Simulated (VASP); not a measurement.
# Rb (Pm-3m) in VASP: notebook, part 2 of 2

VASP 6.6.1. Earlier steps stand in the parts before.

## Step 4: Electric field gradients, PBE (102.87 Å³/atom)

This run uses another cell than the first one, of 102.87 Å³/atom.

Input file INCAR:

```
SYSTEM = Rb
ALGO = Normal ; EDIFF = 1E-8
ENCUT = 520 ; GGA = PE
ISIF = 2 ; ISMEAR = -1
LASPH = .TRUE. ; LCHARG = .FALSE.
LEFG = .TRUE. ; LREAL = .FALSE.
LWAVE = .FALSE. ; NBANDS = 10
NELM = 100 ; PREC = Accurate
SIGMA = 0.08
```

Input file KPOINTS:

```
k-points
0
G
  10 10 10
  0 0 0
```

Input file POSCAR:

```
Rb
1.0
    4.6855262949      0.0000000000      0.0000000000
    0.0000000000      4.6855262949      0.0000000000
    0.0000000000      0.0000000000      4.6855262949
Rb
1
Direct
    0.0000000000      0.0000000000      0.0000000000
```

Potentials or basis: VASP PAW PBE potentials, release 64 (Rb_sv).

Started as:

```bash
cat potpaw_PBE.64/Rb_sv/POTCAR > POTCAR
mpirun -np 1 vasp_std > vasp.out
```

OUTCAR:

```text
SYSTEM = Rb
   EDIFF = 1E-8
   ENCUT = 520
   GGA = PE
   ISIF = 2
   ISMEAR = -1
   LASPH = .TRUE.
   LREAL = .FALSE.
   NELM = 100
   PREC = Accurate

 ion  position               nearest neighbor table
   1  0.000  0.000  0.000-

  LATTYP: Found a simple cubic cell.
 ALAT       =     4.6855262949

  Lattice vectors:

 A1 = (   4.6855262949,   0.0000000000,   0.0000000000)
 A2 = (   0.0000000000,   4.6855262949,   0.0000000000)
 A3 = (   0.0000000000,   0.0000000000,   4.6855262949)

Analysis of symmetry for initial positions (statically):
=====================================================================
 Subroutine PRICEL returns:
 Original cell was already a primitive cell.

 Routine SETGRP: Setting up the symmetry group for a
 simple cubic supercell.

 Subroutine GETGRP returns: Found 48 space group operations
 (whereof 48 operations were pure point group operations)
 out of a pool of 48 trial point group operations.

The static configuration has the point symmetry O_h .

Analysis of symmetry for dynamics (positions and initial velocities):
=====================================================================
 Subroutine PRICEL returns:
 Original cell was already a primitive cell.

 Routine SETGRP: Setting up the symmetry group for a
 simple cubic supercell.

 Subroutine GETGRP returns: Found 48 space group operations
 (whereof 48 operations were pure point group operations)
 out of a pool of 48 trial point group operations.

The dynamic configuration has the point symmetry O_h .

 Subroutine INISYM returns: Found 48 space group operations
 (whereof 48 operations are pure point group operations),
 and found     1 'primitive' translations

----------------------------------------------------------------------------------------

                                     Primitive cell

  volume of cell :     102.8668

  direct lattice vectors                    reciprocal lattice vectors
     4.685526295  0.000000000  0.000000000     0.213423197  0.000000000  0.000000000
     0.000000000  4.685526295  0.000000000     0.000000000  0.213423197  0.000000000
     0.000000000  0.000000000  4.685526295     0.000000000  0.000000000  0.213423197

  length of vectors
     4.685526295  4.685526295  4.685526295     0.213423197  0.213423197  0.213423197

  position of ions in fractional coordinates (direct lattice)
     0.000000000  0.000000000  0.000000000

  ion indices of the primitive-cell ions
   primitive index   ion index
                 1           1

----------------------------------------------------------------------------------------

 KPOINTS: k-points

Automatic generation of k-mesh.
 Grid dimensions read from file:
 generate k-points for:   10   10   10

 Generating k-lattice:

  Cartesian coordinates                     Fractional coordinates (reciprocal lattice)
     0.021342320  0.000000000  0.000000000     0.100000000  0.000000000  0.000000000
     0.000000000  0.021342320  0.000000000     0.000000000  0.100000000  0.000000000
[... 69 lines left out ...]
   NELECT =       9.0000    total number of electrons
   NUPDOWN=      -1.0000    fix difference up-down
   EMIN   =  10.00;   EMAX   =-10.00  energy-range for DOS
   EFERMI =   0.00;   METHOD = LEGACY
   ISMEAR =    -1;   SIGMA  =   0.08  broadening in eV -4-tet -1-fermi 0-gaus
   EFERMI_NEDOS =   21; number of points for ismear=-14 and -15
   IALGO  =     38    algorithm
   IMIX   =      4    mixing-type and parameters
     AMIX     =   0.40;   BMIX     =  1.00
     AMIX_MAG =   1.60;   BMIX_MAG =  1.00
  volume/ion in A,a.u.               =     102.87       694.18
  Fermi-wavevector in a.u.,A,eV,Ry     =   0.726770  1.373397  7.186534  0.528195
  Thomas-Fermi vector in A             =   1.817827
   LORBIT       =      0    0 simple, 1 ext, 2 COOP (PROOUT), +10 PAW based schemes
   GGA     = PE    functional components
   LHFCALC =     F    Hartree Fock is set to
   AEXX    =    0.0000 exact exchange contribution
   IVDW    =     0    specifies the selected vdW correction
   LEPSILON=     F    determine dielectric tensor
   LRPA    =     F    only Hartree local field effects (RPA)
 non-spin polarized calculation
  energy-cutoff  :      520.00
  volume of cell :      102.87
 maximum number of plane-waves:      2800
 NGX is ok and might be reduce to    36
   NGX = 17   NGY = 17   NGZ = 17

 number of electron       9.0000000 magnetization

 Free energy of the ion-electron system (eV)
  ---------------------------------------------------
  ext. energy  EPLUGINS =         0.00000000
  ---------------------------------------------------
  free energy    TOTEN  =        -0.85020930 eV

  energy without entropy =       -0.83191752  energy(sigma->0) =       -0.84106341

 E-fermi :  -0.2199     XC(G=0):  -5.1660

 val. band max:       -0.2940934354   @ k =   0.5000   0.1000   0.0000
 cond. band min:      -0.2163998939   @ k =   0.4000   0.2000   0.2000
 fundamental gap:      0.0776935415
 Fermi energy:        -0.2198542409

 k-point     1 :       0.0000    0.0000    0.0000
  band No.  band energies     occupation
      1     -29.3217      2.00000
      2     -13.3587      2.00000
      3     -13.3587      2.00000
      4     -13.3587      2.00000
      5      -2.0428      2.00000
      6       2.1007      0.00000
      7       2.1007      0.00000
      8       5.2967      0.00000
      9       5.2967      0.00000
     10       5.2968      0.00000
[... 287 lines left out ...]
 k-point    24 :       0.3000    0.1000    0.1000
  band No.  band energies     occupation
      1     -29.3187      2.00000
      2     -13.4244      2.00000
      3     -13.3623      2.00000
      4     -13.3615      2.00000
      5      -1.1603      1.99998
      6       1.3554      0.00000
      7       2.4016      0.00000
      8       3.6802      0.00000
      9       3.8449      0.00000
     10       4.9985      0.00000

 [... further k-points ...]

------------------------ aborting loop because EDIFF is reached ----------------------------------------

  FORCE on cell =-STRESS in cart. coord.  units (eV):
  Direction    XX          YY          ZZ          XY          YZ          ZX
  --------------------------------------------------------------------------------------
  -------------------------------------------------------------------------------------
  Total       -0.0493696     -0.0493696     -0.0493696      0.0000000     -0.0000000      0.0000000
  in kB       -0.7689448     -0.7689448     -0.7689448      0.0000000     -0.0000000      0.0000000
  external PRESSURE =      -0.7689448 kB  Pullay stress =       0.0000000 kB

 VOLUME and BASIS-vectors are now :
 -----------------------------------------------------------------------------
  energy-cutoff  :      520.00
  volume of cell :      102.87
      direct lattice vectors                 reciprocal lattice vectors
     4.685526295  0.000000000  0.000000000     0.213423197  0.000000000  0.000000000
     0.000000000  4.685526295  0.000000000     0.000000000  0.213423197  0.000000000
     0.000000000  0.000000000  4.685526295     0.000000000  0.000000000  0.213423197

 POSITION                                       TOTAL-FORCE (eV/Angst)
 -----------------------------------------------------------------------------------
      0.00000      0.00000      0.00000         0.000000      0.000000      0.000000
 -----------------------------------------------------------------------------------
    total drift:                                0.000000      0.000000     -0.000000

  FREE ENERGIE OF THE ION-ELECTRON SYSTEM (eV)
  ---------------------------------------------------
  free  energy   TOTEN  =        -0.8502093042 eV

  energy  without entropy=       -0.8319175171  energy(sigma->0) =       -0.84106341

 Electric field gradients (V/A^2)
---------------------------------------------------------------------
 ion       V_xx      V_yy      V_zz      V_xy      V_xz      V_yz
---------------------------------------------------------------------
   1      -0.000    -0.000    -0.000    -0.000     0.000     0.000
---------------------------------------------------------------------

 Electric field gradients after diagonalization (V/A^2)
 (convention: |V_zz| > |V_xx| > |V_yy|)
----------------------------------------------------------------------
 ion       V_xx      V_yy      V_zz     asymmetry (V_yy - V_xx)/ V_zz
----------------------------------------------------------------------
   1      -0.000    -0.000    -0.000      -0.093
----------------------------------------------------------------------

           NMR quadrupolar parameters

 Cq : quadrupolar parameter    Cq=e*Q*V_zz/h
 eta: asymmetry parameters     (V_yy - V_xx)/ V_zz
 Q  : nuclear electric quadrupole moment in mb (millibarn)
----------------------------------------------------------------------
 ion       Cq(MHz)       eta       Q (mb)
----------------------------------------------------------------------
   1      -0.000      -0.093       1.000
----------------------------------------------------------------------
```

stdout:

```text
POSCAR found type information on POSCAR Rb
 POSCAR found :  1 types and       1 ions
 scaLAPACK will be used
 LDA part: xc-table for (Slater+PW92), standard interpolation
 POSCAR, INCAR and KPOINTS ok, starting setup
 FFT: planning ... GRIDC
 FFT: planning ... GRID_SOFT
 FFT: planning ... GRID
 WAVECAR not read
 entering main loop
ion   1
```

It took 57 s on 1 thread of Intel Xeon 8259CL, shared host; peak memory 0.23 GiB.

Results:

- Free energy: -0.8502 eV
- Pressure: -0.1 GPa
- Band gap on the k mesh: zero (an odd number of electrons rules out a gap without spin polarisation)
- Largest electric field gradient by atom: under 0.05 V/Å² on every atom

## Step 5: Electric field gradients, PBE (102.87 Å³/atom)

This run uses another cell than the first one, of 102.87 Å³/atom.

Input file INCAR:

```
PREC = Accurate
ENCUT = 520
EDIFF = 1E-8
ISMEAR = -1
SIGMA = 0.08
LREAL = F
LASPH = T
NELM = 80
ALGO = Normal
ISIF = 2
LWAVE = F
LCHARG = F
GGA = PE
LEFG = T
NBANDS = 10
```

Input file KPOINTS:

```
regular mesh
0
Gamma
  10 10 10
```

POSCAR is that of step 4.

Potentials or basis: VASP PAW PBE potentials, release 64 (Rb_sv).

Started as:

```bash
cat potpaw_PBE.64/Rb_sv/POTCAR > POTCAR
mpirun -np 1 vasp_std > vasp.out
```

OUTCAR:

```text
PREC = Accurate
   ENCUT = 520
   EDIFF = 1E-8
   ISMEAR = -1
   LREAL = F
   LASPH = T
   NELM = 80
   ISIF = 2
   GGA = PE

 ion  position               nearest neighbor table
   1  0.000  0.000  0.000-

  LATTYP: Found a simple cubic cell.
 ALAT       =     4.6855262949

  Lattice vectors:

 A1 = (   4.6855262949,   0.0000000000,   0.0000000000)
 A2 = (   0.0000000000,   4.6855262949,   0.0000000000)
 A3 = (   0.0000000000,   0.0000000000,   4.6855262949)

Analysis of symmetry for initial positions (statically):
=====================================================================
 Subroutine PRICEL returns:
 Original cell was already a primitive cell.

 Routine SETGRP: Setting up the symmetry group for a
 simple cubic supercell.

 Subroutine GETGRP returns: Found 48 space group operations
 (whereof 48 operations were pure point group operations)
 out of a pool of 48 trial point group operations.

The static configuration has the point symmetry O_h .

Analysis of symmetry for dynamics (positions and initial velocities):
=====================================================================
 Subroutine PRICEL returns:
 Original cell was already a primitive cell.

 Routine SETGRP: Setting up the symmetry group for a
 simple cubic supercell.

 Subroutine GETGRP returns: Found 48 space group operations
 (whereof 48 operations were pure point group operations)
 out of a pool of 48 trial point group operations.

The dynamic configuration has the point symmetry O_h .

 Subroutine INISYM returns: Found 48 space group operations
 (whereof 48 operations are pure point group operations),
 and found     1 'primitive' translations
[... 156 lines left out ...]
      7       2.1007      0.00000
      8       5.2967      0.00000
      9       5.2967      0.00000
     10       5.2968      0.00000
[... 287 lines left out ...]
 k-point    24 :       0.3000    0.1000    0.1000
  band No.  band energies     occupation
      1     -29.3187      2.00000
      2     -13.4244      2.00000
      3     -13.3623      2.00000
      4     -13.3615      2.00000
      5      -1.1603      1.99998
      6       1.3554      0.00000
      7       2.4016      0.00000
      8       3.6802      0.00000
      9       3.8449      0.00000
     10       4.9985      0.00000

 [... further k-points ...]

------------------------ aborting loop because EDIFF is reached ----------------------------------------

  FORCE on cell =-STRESS in cart. coord.  units (eV):
  Direction    XX          YY          ZZ          XY          YZ          ZX
  --------------------------------------------------------------------------------------
  -------------------------------------------------------------------------------------
  Total       -0.0493696     -0.0493696     -0.0493696      0.0000000     -0.0000000      0.0000000
  in kB       -0.7689448     -0.7689448     -0.7689448      0.0000000     -0.0000000      0.0000000
  external PRESSURE =      -0.7689448 kB  Pullay stress =       0.0000000 kB

 VOLUME and BASIS-vectors are now :
 -----------------------------------------------------------------------------
  energy-cutoff  :      520.00
  volume of cell :      102.87
      direct lattice vectors                 reciprocal lattice vectors
     4.685526295  0.000000000  0.000000000     0.213423197  0.000000000  0.000000000
     0.000000000  4.685526295  0.000000000     0.000000000  0.213423197  0.000000000
     0.000000000  0.000000000  4.685526295     0.000000000  0.000000000  0.213423197

 POSITION                                       TOTAL-FORCE (eV/Angst)
 -----------------------------------------------------------------------------------
      0.00000      0.00000      0.00000         0.000000      0.000000      0.000000
 -----------------------------------------------------------------------------------
    total drift:                                0.000000      0.000000     -0.000000

  FREE ENERGIE OF THE ION-ELECTRON SYSTEM (eV)
  ---------------------------------------------------
  free  energy   TOTEN  =        -0.8502093042 eV

  energy  without entropy=       -0.8319175171  energy(sigma->0) =       -0.84106341

 Electric field gradients (V/A^2)
---------------------------------------------------------------------
 ion       V_xx      V_yy      V_zz      V_xy      V_xz      V_yz
---------------------------------------------------------------------
   1      -0.000    -0.000    -0.000    -0.000     0.000     0.000
---------------------------------------------------------------------

 Electric field gradients after diagonalization (V/A^2)
 (convention: |V_zz| > |V_xx| > |V_yy|)
----------------------------------------------------------------------
 ion       V_xx      V_yy      V_zz     asymmetry (V_yy - V_xx)/ V_zz
----------------------------------------------------------------------
   1      -0.000    -0.000    -0.000      -0.093
----------------------------------------------------------------------

           NMR quadrupolar parameters

 Cq : quadrupolar parameter    Cq=e*Q*V_zz/h
 eta: asymmetry parameters     (V_yy - V_xx)/ V_zz
 Q  : nuclear electric quadrupole moment in mb (millibarn)
----------------------------------------------------------------------
 ion       Cq(MHz)       eta       Q (mb)
----------------------------------------------------------------------
   1      -0.000      -0.093       1.000
----------------------------------------------------------------------
```

stdout:

```text
POSCAR found type information on POSCAR Rb
 POSCAR found :  1 types and       1 ions
 scaLAPACK will be used
 LDA part: xc-table for (Slater+PW92), standard interpolation
 POSCAR, INCAR and KPOINTS ok, starting setup
 FFT: planning ... GRIDC
 FFT: planning ... GRID_SOFT
 FFT: planning ... GRID
 WAVECAR not read
 entering main loop
ion   1
```

Wall time 61 s (1 thread of Intel Xeon 8259CL, shared host); peak memory 0.23 GiB.

What came out:

- Free energy: -0.8502 eV
- Pressure: -0.1 GPa
- Band gap on the k mesh: zero (an odd number of electrons rules out a gap without spin polarisation)
- Largest electric field gradient by atom: under 0.05 V/Å² on every atom

Levels at points of the mesh, in eV from the Fermi level:
| k point | band 1 | band 2 | band 3 | band 4 | band 5 | band 6 | band 7 | band 8 |
| --- | --- | --- | --- | --- | --- | --- | --- | --- |
| (0.00, 0.00, 0.00) | -29.10 | -13.14 | -13.14 | -13.14 | -1.82 | 2.32 | 2.32 | 5.52 |
| (0.50, 0.00, 0.00) | -29.10 | -13.24 | -13.13 | -13.13 | -0.17 | 0.31 | 2.88 | 4.02 |
| (0.50, 0.50, 0.00) | -29.09 | -13.23 | -13.23 | -13.12 | 0.87 | 1.59 | 2.01 | 2.01 |
| (0.50, 0.50, 0.50) | -29.09 | -13.22 | -13.22 | -13.22 | 1.83 | 1.83 | 1.83 | 3.58 |

## Step 6: Overview

```csv
cell,gap on the mesh (eV),pressure (GPa)
"a = 4.625 Å, 1 atom",none,0.0
"a = 4.655 Å, 1 atom",none,0.0
"a = 4.686 Å, 1 atom",none,-0.1
```

Alike in all rows: task electric field gradients; level PBE; potentials or basis VASP PAW PBE potentials, release 64 (Rb_sv); no spin polarisation; k mesh 10 × 10 × 10; cutoff (eV) 520; smearing fermi-dirac 0.08 eV.

Total energies depend on the potentials used, so only differences within one code and one set of settings carry meaning.

The gap in the log of VASP goes by the Fermi energy; the results here count the filled bands.